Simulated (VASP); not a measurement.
Set up this calculation in VASP 6.6.1, as the native input.

```yaml
Task: single point
Functional: PBE
Potentials_or_basis: VASP PAW PBE potentials, release 64 (O, As, Ni)
Cutoff: 520 eV
k_mesh: 2 × 4 × 1, shifted
Occupations: fermi-dirac, width 0.1 eV
Spin: collinear spin, ferrimagnetic start
Starting_moments: "[0.25, 0.17, 0.43, 0.53, 0.59, 0.5, 1.1, 0.35, 0.02, -0.01, 1.66, -1.48] μB"
Hubbard_terms: Ni d U = 3.06 eV
Dipole_correction: yes
Further_INCAR_settings: ALGO = Normal; EDIFF = 1e-07; NBANDS = 55; ISYM = 0
```

The structure of NiAsO4 lies in POSCAR:

```
NiAsO4
1.0
    9.6155710000      0.0000000000      0.0000000000
    0.1197720000      4.7354390000      0.0000000000
    0.0000000000      0.0000000000     18.7653120800
O As Ni
8 2 2
Direct
    0.2291260000      0.2115550000      0.4550324200
    0.9877580000      0.7609960000      0.4585752500
    0.2659830000      0.7081270000      0.5325685000
    0.9569750000      0.2762880000      0.5319484700
    0.4626980000      0.2590270000      0.5434879500
    0.7627830000      0.7182640000      0.5437714400
    0.5363760000      0.7528410000      0.4578864200
    0.7033700000      0.2296880000      0.4529634200
    0.3629220000      0.4797850000      0.4558936800
    0.8560800000      0.5187620000      0.4583390100
    0.6185570000      0.0016810000      0.5470365800
    0.1211760000      0.0027490000      0.5297335800
```

One way to write it, as run:

INCAR

```
SYSTEM = NiAsO4
  PREC = Accurate
  ENCUT = 520
  EDIFF = 1E-7
  ISMEAR = -1
  SIGMA = 0.1
  LREAL = .FALSE.
  LASPH = .TRUE.
  NELM = 150
  ALGO = Normal
  ISIF = 2
  LWAVE = .FALSE.
  LCHARG = .FALSE.
  ISPIN = 2
  MAGMOM = 0.25 0.17 0.43 0.53 0.59 0.5 1.1 0.35 0.02 -0.01 1.66 -1.48
  LORBIT = 11
  LMAXMIX = 4
  LDAU = .TRUE.
  LDAUTYPE = 2
  LDAUL = -1 -1 2
  LDAUU = 0 0 3.06
  LDAUJ = 0 0 0
  LDAUPRINT = 1
  LDIPOL = .TRUE.
  IDIPOL = 3
  DIPOL = 0.5 0.5 0.497
  GGA = PE
  NBANDS = 55
  ISYM = 0
```

KPOINTS

```
Automatic mesh
0
Gamma
  2 4 1
  0.5 0.5 0
```

Potentials or basis: VASP PAW PBE potentials, release 64 (O, As, Ni).

The run is started by

```bash
$ cat potpaw_PBE.64/O/POTCAR potpaw_PBE.64/As/POTCAR potpaw_PBE.64/Ni/POTCAR > POTCAR
$ mpirun -np 1 vasp_std > vasp.out
```

It gave:

- Largest force: 4.830 eV/Å
- Net moment: 2.99 μB per cell
- Site moments: O +0.21, -0.01, +0.28, -0.46, +0.55, +0.44, +0.91, +0.37; As +0.04, +0.02; Ni +1.62, -1.50 μB
- Valence electrons inside the program's atomic spheres: O 4.89, 4.91, 4.84, 4.81, 4.80, 4.83, 4.73, 4.76; As 2.46, 2.52; Ni 8.80, 8.74

Run time: 31 min on 1 thread of Intel(R) Xeon(R) Platinum 8488C (Sapphire Rapids) (shared host), peak memory 1.2 GiB.
